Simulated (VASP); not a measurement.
# SnO2 in VASP: a series of runs

Runs on SnO2. Level: r2SCAN. Tasks: single point, relaxation of shape and atoms at fixed volume.

All numbers are computed with VASP 6.6.1; they aren't measurements. Logs are shortened: lines on timing, memory, paths and dates and some standing lists are left out, and cuts for length are marked.

## 1. The cell of the first run

It takes space group Imma (No. 74, orthorhombic). The conventional cell has a = 6.406 Å, b = 6.729 Å, c = 6.729 Å, α = 90.00°, β = 90.00°, γ = 90.00°. Within 2.7 Å of Sn (site symmetry mm2) lie 6 O at 2.06 to 2.07 Å. Sn (site symmetry 2/m) has 6 O at 2.06 to 2.07 Å within 2.7 Å. O (site symmetry m) has 3 Sn at 2.06 to 2.07 Å and 1 O at 2.61 Å within 2.7 Å. Within 2.7 Å of O (site symmetry m) lie 3 Sn at 2.06 to 2.07 Å and 1 O at 2.61 Å.

## 2. Single point, r2SCAN

Contents of POSCAR:

```
SnO2
1.0
   -3.2028117005      3.3644341129      3.3644151668
    3.2028117005     -3.3644341129      3.3644151668
    3.2028117005      3.3644341129     -3.3644151668
Sn O
4 8
Direct
    0.9986367979      0.2486367979      0.7500000000
    0.0013632021      0.7513632021      0.2500000000
    0.5000000000      0.5000000000      0.5000000000
    0.5000000000      0.0000000000      0.0000000000
    0.1937818505      0.1947249592      0.5009431087
    0.6950917224      0.7513108814      0.9437808411
    0.1937818505      0.6928387418      0.9990568913
    0.3075300403      0.7513108814      0.5562191589
    0.6924699597      0.2486891186      0.4437808411
    0.3049082776      0.2486891186      0.0562191589
    0.8062181495      0.3071612582      0.0009431087
    0.8062181495      0.8052750408      0.4990568913
```

Contents of INCAR.step1:

```
  PREC = Accurate
  ENCUT = 520
  ISMEAR = 0
  SIGMA = 0.1
  LREAL = F
  LASPH = T
  NELM = 100
  NBANDS = 64
  GGA = PE
  ALGO = Normal
  EDIFF = 1E-4
  LWAVE = T
  LCHARG = F
```

Contents of INCAR.step2:

```
  PREC = Accurate
  ENCUT = 520
  EDIFF = 1E-6
  ISMEAR = 0
  SIGMA = 0.1
  LREAL = F
  LASPH = T
  NELM = 100
  ALGO = Normal
  ISIF = 2
  LWAVE = F
  LCHARG = T
  METAGGA = R2SCAN
  LMIXTAU = T
  LELF = T
  LVHAR = T
  NBANDS = 64
  ISTART = 1
```

Contents of KPOINTS:

```
Automatic mesh
0
Gamma
  4 4 4
```

Potentials or basis: VASP PAW PBE potentials, release 64 (Sn_d, O).

Command:

```bash
> cat potpaw_PBE.64/Sn_d/POTCAR potpaw_PBE.64/O/POTCAR > POTCAR
> cp INCAR.step1 INCAR
> mpirun -np 1 vasp_std > vasp.out
> cp INCAR.step2 INCAR
> mpirun -np 1 vasp_std > vasp.out
```

OUTCAR:

```text
PREC = Accurate
   ENCUT = 520
   EDIFF = 1E-6
   ISMEAR = 0
   LREAL = F
   LASPH = T
   NELM = 100
   ISIF = 2
   METAGGA = R2SCAN
   ISTART = 1

 ion  position               nearest neighbor table
   1  0.999  0.249  0.750-   9 2.06  10 2.06  11 2.06  12 2.06   5 2.07   7 2.07   2 3.20   2 3.20
                             4 3.72   3 3.72   4 3.73   3 3.73   4 3.73   3 3.73   3 3.73   4 3.73
   2  0.001  0.751  0.250-   8 2.06   6 2.06   7 2.06   5 2.06  11 2.07  12 2.07   1 3.20   1 3.20
                             4 3.72   3 3.72   4 3.73   3 3.73   4 3.73   3 3.73   3 3.73   4 3.73
   3  0.500  0.500  0.500-   5 2.06  12 2.06   9 2.07   8 2.07  10 2.07   6 2.07   4 3.20   4 3.20
                             2 3.72   1 3.72   2 3.73   1 3.73   2 3.73   1 3.73   1 3.73   2 3.73
   4  0.500  0.000  0.000-   7 2.06  11 2.06  10 2.07   6 2.07   8 2.07   9 2.07   3 3.20   3 3.20
                             1 3.72   2 3.72   2 3.73   2 3.73   1 3.73   1 3.73   2 3.73   1 3.73
   5  0.194  0.195  0.501-   3 2.06   2 2.06   1 2.07
   6  0.695  0.751  0.944-   2 2.06   4 2.07   3 2.07
   7  0.194  0.693  0.999-   4 2.06   2 2.06   1 2.07
   8  0.308  0.751  0.556-   2 2.06   3 2.07   4 2.07
   9  0.692  0.249  0.444-   1 2.06   3 2.07   4 2.07
  10  0.305  0.249  0.056-   1 2.06   4 2.07   3 2.07
  11  0.806  0.307  0.001-   4 2.06   1 2.06   2 2.07
  12  0.806  0.805  0.499-   3 2.06   1 2.06   2 2.07

  LATTYP: Found a body centered tetragonal cell.
 ALAT       =     6.7288682258
 C/A-ratio  =     0.9519614868

  Lattice vectors:

 A1 = (  -3.2028117005,   3.3644341129,  -3.3644151668)
 A2 = (  -3.2028117005,  -3.3644341129,   3.3644151668)
 A3 = (   3.2028117005,   3.3644341129,   3.3644151668)

Analysis of symmetry for initial positions (statically):
=====================================================================
 Subroutine PRICEL returns:
 Original cell was already a primitive cell.

 Routine SETGRP: Setting up the symmetry group for a
 body centered tetragonal supercell.

 Subroutine GETGRP returns: Found  8 space group operations
 (whereof  4 operations were pure point group operations)
 out of a pool of 16 trial point group operations.

The static configuration has the point symmetry C_2h.
 The point group associated with its full space group is D_2h.

Analysis of symmetry for dynamics (positions and initial velocities):
=====================================================================
 Subroutine PRICEL returns:
 Original cell was already a primitive cell.

 Routine SETGRP: Setting up the symmetry group for a
 body centered tetragonal supercell.

 Subroutine GETGRP returns: Found  8 space group operations
 (whereof  4 operations were pure point group operations)
 out of a pool of 16 trial point group operations.

The dynamic configuration has the point symmetry C_2h.
 The point group associated with its full space group is D_2h.

 Subroutine INISYM returns: Found  8 space group operations
 (whereof  4 operations are pure point group operations),
 and found     1 'primitive' translations

----------------------------------------------------------------------------------------

                                     Primitive cell

  volume of cell :     145.0150

  direct lattice vectors                    reciprocal lattice vectors
    -3.202811700  3.364434113  3.364415167     0.000000000  0.148613402  0.148614239
     3.202811700 -3.364434113  3.364415167     0.156112830  0.000000000  0.148614239
     3.202811700  3.364434113 -3.364415167     0.156112830  0.148613402  0.000000000

  length of vectors
     5.735565282  5.735565282  5.735565282     0.210171681  0.215539806  0.215539229

  position of ions in fractional coordinates (direct lattice)
     0.998636798  0.248636798  0.750000000
     0.001363202  0.751363202  0.250000000
     0.500000000  0.500000000  0.500000000
     0.500000000  0.000000000  0.000000000
     0.193781851  0.194724959  0.500943109
     0.695091722  0.751310881  0.943780841
     0.193781851  0.692838742  0.999056891
     0.307530040  0.751310881  0.556219159
     0.692469960  0.248689119  0.443780841
     0.304908278  0.248689119  0.056219159
     0.806218149  0.307161258  0.000943109
     0.806218149  0.805275041  0.499056891

  ion indices of the primitive-cell ions
   primitive index   ion index
                 1           1
                 2           2
                 3           3
                 4           4
                 5           5
                 6           6
                 7           7
                 8           8
                 9           9
                10          10
                11          11
                12          12

----------------------------------------------------------------------------------------

 KPOINTS: Automatic mesh

Automatic generation of k-mesh.
 Grid dimensions read from file:
 generate k-points for:    4    4    4

 Generating k-lattice:

  Cartesian coordinates                     Fractional coordinates (reciprocal lattice)
     0.000000000  0.037153351  0.037153560     0.250000000 -0.000000000  0.000000000
     0.039028208  0.000000000  0.037153560     0.000000000  0.250000000  0.000000000
     0.039028208  0.037153351  0.000000000     0.000000000 -0.000000000  0.250000000

  Length of vectors
     0.052542920  0.053884951  0.053884807

  Shift w.r.t. Gamma in fractional coordinates (k-lattice)
     0.000000000  0.000000000  0.000000000

 Subroutine IBZKPT returns following result:
 ===========================================

 Found     18 irreducible k-points:

 Following reciprocal coordinates:
            Coordinates               Weight
  0.000000  0.000000  0.000000      1.000000
  0.250000  0.000000 -0.000000      4.000000
  0.500000  0.000000 -0.000000      2.000000
  0.000000  0.250000 -0.000000      4.000000
 -0.250000  0.250000  0.000000      4.000000
  0.250000  0.250000 -0.000000      8.000000
[... 10 lines left out ...]
  0.500000 -0.250000  0.250000      4.000000
  0.500000  0.500000  0.500000      1.000000
   k-points           NKPTS =     18   k-points in BZ     NKDIM =     18   number of bands    NBANDS=     64
   number of dos      NEDOS =    301   number of ions     NIONS =     12
   total plane-waves  NPLWV = 110592
   dimension x,y,z NGX =    48 NGY =   48 NGZ =   48
   dimension x,y,z NGXF=    96 NGYF=   96 NGZF=   96
   ions per type =               4   8
   NGX,Y,Z   is equivalent  to a cutoff of  13.91, 13.91, 13.91 a.u.
   NGXF,Y,Z  is equivalent  to a cutoff of  27.83, 27.83, 27.83 a.u.
 SYSTEM =  unknown system
   PREC   = accura    normal or accurate (medium, high low for compatibility)
   ISTART =      1    job   : 0-new  1-cont  2-samecut
   ICHARG =      0    charge: 1-file 2-atom 10-const
   ISPIN  =      1    spin polarized calculation?
   LNONCOLLINEAR =      F non collinear calculations
   LSORBIT =      F    spin-orbit coupling
   LASPH  =      T    aspherical Exc in radial PAW
   ENCUT  =  520.0 eV  38.22 Ry    6.18 a.u.  10.66 10.66 10.66*2*pi/ulx,y,z
   NELM   =    100;   NELMIN=  2; NELMDL=  0     # of ELM steps
   EDIFF  = 0.1E-05   stopping-criterion for ELM
   LREAL  =      F    real-space projection
   EDIFFG = 0.1E-04   stopping-criterion for IOM
   NSW    =      0    number of steps for IOM
   IBRION =     -1    ionic relax: 0-MD 1-quasi-New 2-CG
   NFREE  =      0    steps in history (QN), initial steepest desc. (CG)
   ISIF   =      2    stress and relaxation
   ISYM   =      2    0-nonsym 1-usesym 2-fastsym
   POTIM  = 0.5000    time-step for ionic-motion
   TEBEG  =    0.0;   TEEND  =   0.0 temperature during run
   PSTRESS=    0.0 pullay stress
   NELECT =     104.0000    total number of electrons
   NUPDOWN=      -1.0000    fix difference up-down
   EMIN   =  10.00;   EMAX   =-10.00  energy-range for DOS
   EFERMI =   0.00;   METHOD = LEGACY
   ISMEAR =     0;   SIGMA  =   0.10  broadening in eV -4-tet -1-fermi 0-gaus
   EFERMI_NEDOS =   21; number of points for ismear=-14 and -15
   IALGO  =     38    algorithm
   IMIX   =      4    mixing-type and parameters
     AMIX     =   0.40;   BMIX     =  1.00
     AMIX_MAG =   1.60;   BMIX_MAG =  1.00
  volume/ion in A,a.u.               =      12.08        81.55
  Fermi-wavevector in a.u.,A,eV,Ry     =   1.465373  2.769154 29.216048  2.147319
  Thomas-Fermi vector in A             =   2.581238
   LORBIT       =      0    0 simple, 1 ext, 2 COOP (PROOUT), +10 PAW based schemes
   METAGGA = R2SCAN    functional components
   LHFCALC =     F    Hartree Fock is set to
   AEXX    =    0.0000 exact exchange contribution
   IVDW    =     0    specifies the selected vdW correction
   LEPSILON=     F    determine dielectric tensor
   LRPA    =     F    only Hartree local field effects (RPA)
 non-spin polarized calculation
 Gauss-broadening in eV      SIGMA  =   0.10
  energy-cutoff  :      520.00
  volume of cell :      145.02
 maximum number of plane-waves:      3939
 NGX is ok and might be reduce to    48

 number of electron     104.0000000 magnetization

 Free energy of the ion-electron system (eV)
  ---------------------------------------------------
  ext. energy  EPLUGINS =         0.00000000
  ---------------------------------------------------
  free energy    TOTEN  =      -169.25800871 eV

  energy without entropy =     -169.25800871  energy(sigma->0) =     -169.25800871

 E-fermi :   5.9700     XC(G=0): -11.9703

 val. band max:        5.5587446890   @ k =   0.0000   0.0000   0.0000
 cond. band min:       7.3580153126   @ k =   0.0000   0.0000   0.0000
 fundamental gap:      1.7992706235
 Fermi energy:         5.9699500489

 k-point     1 :       0.0000    0.0000    0.0000
  band No.  band energies     occupation
      1     -16.1758      2.00000
      2     -15.9066      2.00000
      3     -15.9063      2.00000
      4     -15.3820      2.00000
      5     -15.3820      2.00000
      6     -15.2661      2.00000
[... 56 lines left out ...]
     63      17.4616      0.00000
     64      17.4668      0.00000

 k-point     2 :       0.2500    0.0000   -0.0000
  band No.  band energies     occupation
      1     -16.0705      2.00000
      2     -16.0237      2.00000
      3     -16.0235      2.00000
      4     -15.4082      2.00000
      5     -15.1685      2.00000
      6     -15.1685      2.00000
[... 56 lines left out ...]
     63      17.3491      0.00000
     64      17.6224      0.00000

 k-point     3 :       0.5000    0.0000   -0.0000
  band No.  band energies     occupation
      1     -16.1023      2.00000
      2     -16.1022      2.00000
      3     -15.7758      2.00000
      4     -15.7757      2.00000
      5     -14.9803      2.00000
      6     -14.9802      2.00000
[... 994 lines left out ...]
     63      17.3791      0.00000
     64      17.3819      0.00000

 k-point    18 :       0.5000    0.5000    0.5000
  band No.  band energies     occupation
      1     -15.8944      2.00000
      2     -15.8943      2.00000
      3     -15.8905      2.00000
      4     -15.8903      2.00000
      5     -15.3655      2.00000
      6     -15.3655      2.00000
[... 56 lines left out ...]
     63      17.4794      0.00000
     64      17.4834      0.00000

------------------------ aborting loop because EDIFF is reached ----------------------------------------

  FORCE on cell =-STRESS in cart. coord.  units (eV):
  Direction    XX          YY          ZZ          XY          YZ          ZX
  --------------------------------------------------------------------------------------
  -------------------------------------------------------------------------------------
  Total        1.2599944      0.9215163      0.9194007      0.0000000      0.0000000      0.0000000
  in kB       13.9208643     10.1812386     10.1578638      0.0000000      0.0000000      0.0000000
  external PRESSURE =      11.4199889 kB  Pullay stress =       0.0000000 kB

 VOLUME and BASIS-vectors are now :
 -----------------------------------------------------------------------------
  energy-cutoff  :      520.00
  volume of cell :      145.02
      direct lattice vectors                 reciprocal lattice vectors
    -3.202811700  3.364434113  3.364415167     0.000000000  0.148613402  0.148614239
     3.202811700 -3.364434113  3.364415167     0.156112830  0.000000000  0.148614239
     3.202811700  3.364434113 -3.364415167     0.156112830  0.148613402  0.000000000

 POSITION                                       TOTAL-FORCE (eV/Angst)
 -----------------------------------------------------------------------------------
      0.00000      5.04665      1.67303         0.000000      0.000000      0.037783
      3.20281     -1.68222      1.69138        -0.000000      0.000000     -0.037783
      1.60141      1.68222      1.68221         0.000000      0.000000      0.000000
     -1.60141      1.68222      1.68221        -0.000000      0.000000      0.000000
      1.60745      1.68222     -0.37828        -0.006235      0.000000      0.074082
      3.20281      2.98614      1.69103         0.000000      0.074369     -0.008655
      4.79818      1.68222     -0.37828         0.006235      0.000000      0.074082
      3.20281      0.37829      1.69103        -0.000000     -0.074369     -0.008655
      0.00000      2.98614      1.67339         0.000000      0.074369      0.008655
     -0.00000      0.37829      1.67339        -0.000000     -0.074369      0.008655
     -1.59536      1.68222      3.74270        -0.006235      0.000000     -0.074082
      1.59536      1.68222      3.74270         0.006235     -0.000000     -0.074082
 -----------------------------------------------------------------------------------
    total drift:                                0.000000      0.000000     -0.000000

  FREE ENERGIE OF THE ION-ELECTRON SYSTEM (eV)
  ---------------------------------------------------
  free  energy   TOTEN  =      -169.2580087098 eV

  energy  without entropy=     -169.2580087098  energy(sigma->0) =     -169.25800871
```

Wall time 16 min (1 thread of Intel Xeon Platinum 8259CL at 2.50GHz (Skylake/Cascade Lake), shared host); peak memory 0.42 GiB.

Results:

```yaml
Free_energy: -169.2580 eV
Pressure: 1.1 GPa
Largest_force: 0.075 eV/Å
Band_gap_on_the_k_mesh: 1.80 eV
```

Forces in eV/Å, atoms in the order of the input:
```
Sn   0.000  0.000  0.038
Sn   0.000  0.000 -0.038
Sn   0.000  0.000  0.000
Sn   0.000  0.000  0.000
O   -0.006  0.000  0.074
O    0.000  0.074 -0.009
O    0.006  0.000  0.074
O    0.000 -0.074 -0.009
O    0.000  0.074  0.009
O    0.000 -0.074  0.009
O   -0.006  0.000 -0.074
O    0.006  0.000 -0.074
```

Stress tensor (GPa, compression positive):
```
1.39 0.00 0.00
0.00 1.02 0.00
0.00 0.00 1.02
```

Caveat: the PAW data sets were made with another functional, which shifts forces and pressure a little; spin-orbit coupling is left out, which moves the levels of the heavy elements.

## 3. Relaxation of shape and atoms at fixed volume, r2SCAN (11.36 Å³/atom)

This run uses another cell than the first one, of 11.36 Å³/atom.

Contents of POSCAR:

```
SnO2
1.0
   -3.1493429579      3.2894244200      3.2894246032
    3.1493429579     -3.2894244200      3.2894246032
    3.1493429579      3.2894244200     -3.2894246032
Sn O
4 8
Direct
    0.9999870186      0.2499870186      0.7500000000
    0.0000129814      0.7500129814      0.2500000000
    0.5000000000      0.5000000000      0.5000000000
    0.5000000000      0.0000000000      0.0000000000
    0.1945648409      0.1945744356      0.5000095947
    0.6945778530      0.7500130075      0.9445648455
    0.1945648409      0.6945552461      0.9999904053
    0.3054481620      0.7500130075      0.5554351545
    0.6945518380      0.2499869925      0.4445648455
    0.3054221470      0.2499869925      0.0554351545
    0.8054351591      0.3054447539      0.0000095947
    0.8054351591      0.8054255644      0.4999904053
```

Contents of INCAR.step1:

```
SYSTEM = SnO2
ALGO = Normal ; EDIFF = 1E-4
ENCUT = 600 ; GGA = PE
ISMEAR = 0 ; KPAR = 4
LASPH = .True. ; LCHARG = .False.
LREAL = .False. ; LWAVE = .True.
NELM = 80 ; PREC = Accurate
SIGMA = 0.02
```

Contents of INCAR.step2:

```
SYSTEM = SnO2
ALGO = Normal ; EDIFF = 1E-6
EDIFFG = -0.01 ; ENCUT = 600
IBRION = 2 ; ISIF = 4
ISMEAR = 0 ; ISTART = 1
KPAR = 4 ; LASPH = .True.
LCHARG = .False. ; LMIXTAU = .True.
LREAL = .False. ; LWAVE = .False.
METAGGA = R2SCAN ; NELM = 80
NSW = 50 ; PREC = Accurate
SIGMA = 0.02
```

Contents of KPOINTS:

```
k-points
0
Gamma
  6 6 6
  0 0 0
```

Potentials or basis: VASP PAW PBE potentials, release 64 (Sn_d, O).

Command:

```bash
> cat potpaw_PBE.64/Sn_d/POTCAR potpaw_PBE.64/O/POTCAR > POTCAR
> cp INCAR.step1 INCAR
> mpirun -np 4 vasp_std > vasp.out
> cp INCAR.step2 INCAR
> mpirun -np 4 vasp_std > vasp.out
```

Run time: 31 min. Hardware: 4 MPI ranks of Intel Xeon Platinum 8259CL at 2.50GHz (Skylake/Cascade Lake), shared host; peak memory 0.6 GiB.

It converged, with:

```yaml
Free_energy: -168.8324 eV
Energy_gained_by_relaxing: 0.6 meV/atom
Ionic_steps: 4
Pressure_after_relaxing: 15.9 GPa
Largest_force_after_relaxing: 0.008 eV/Å
Band_gap_on_the_k_mesh: 2.52 eV
```

Forces in eV/Å, atoms in the order of the input:
```
Sn   0.000  0.000  0.000
Sn   0.000  0.000  0.000
Sn   0.000  0.000  0.000
Sn   0.000  0.000  0.000
O    0.000  0.000 -0.008
O    0.000 -0.008  0.000
O    0.000  0.000 -0.008
O    0.000  0.008  0.000
O    0.000 -0.008  0.000
O    0.000  0.008  0.000
O    0.000  0.000  0.008
O    0.000  0.000  0.008
```

Step by step:
| step | energy change (eV) | largest force (eV/Å) | pressure (GPa) | volume (Å³) |
| --- | --- | --- | --- | --- |
| 1 | 0.0000 | 0.1297 | 16.34 | 136.31 |
| 2 | -0.0050 | 0.1217 | 15.80 | 136.31 |
| 3 | -0.0066 | 0.0419 | 15.96 | 136.31 |
| 4 | -0.0070 | 0.0076 | 15.93 | 136.31 |

Final structure:
```yaml
crystal:
  lattice:
    - [-3.16547, 3.28104, 3.28104]
    - [3.16547, -3.28104, 3.28104]
    - [3.16547, 3.28104, -3.28104]
  atoms:
    - { symbol: Sn, position: [0.99999, 0.24999, 0.75000] }
    - { symbol: Sn, position: [0.00001, 0.75001, 0.25000] }
    - { symbol: Sn, position: [0.50000, 0.50000, 0.50000] }
    - { symbol: Sn, position: [0.50000, 0.00000, 0.00000] }
    - { symbol: O, position: [0.19497, 0.19498, 0.50001] }
    - { symbol: O, position: [0.69499, 0.75001, 0.94497] }
    - { symbol: O, position: [0.19497, 0.69496, 0.99999] }
    - { symbol: O, position: [0.30504, 0.75001, 0.55503] }
    - { symbol: O, position: [0.69496, 0.24999, 0.44497] }
    - { symbol: O, position: [0.30501, 0.24999, 0.05503] }
    - { symbol: O, position: [0.80503, 0.30504, 0.00001] }
    - { symbol: O, position: [0.80503, 0.80502, 0.49999] }
```

Levels at points of the mesh, in eV from the valence-band top:
| k point | band 49 | band 50 | band 51 | band 52 | band 53 | band 54 | band 55 | band 56 |
| --- | --- | --- | --- | --- | --- | --- | --- | --- |
| (0.00, 0.00, 0.00) | -0.90 | -0.82 | -0.82 | 0.00 | 2.52 | 6.20 | 6.20 | 7.31 |
| (0.50, 0.00, 0.00) | -0.64 | -0.64 | -0.59 | -0.59 | 5.72 | 5.72 | 7.96 | 7.96 |
| (0.00, 0.50, 0.00) | -0.90 | -0.90 | -0.54 | -0.54 | 5.90 | 5.90 | 7.63 | 7.63 |
| (0.50, 0.50, 0.00) | -0.90 | -0.90 | -0.54 | -0.54 | 5.90 | 5.90 | 7.63 | 7.63 |
| (0.50, 0.50, 0.50) | -1.31 | -1.31 | -0.95 | -0.95 | 6.17 | 6.17 | 7.65 | 7.65 |

Caveat: the PAW data sets were made with another functional, which shifts forces and pressure a little; spin-orbit coupling is left out, which moves the levels of the heavy elements.
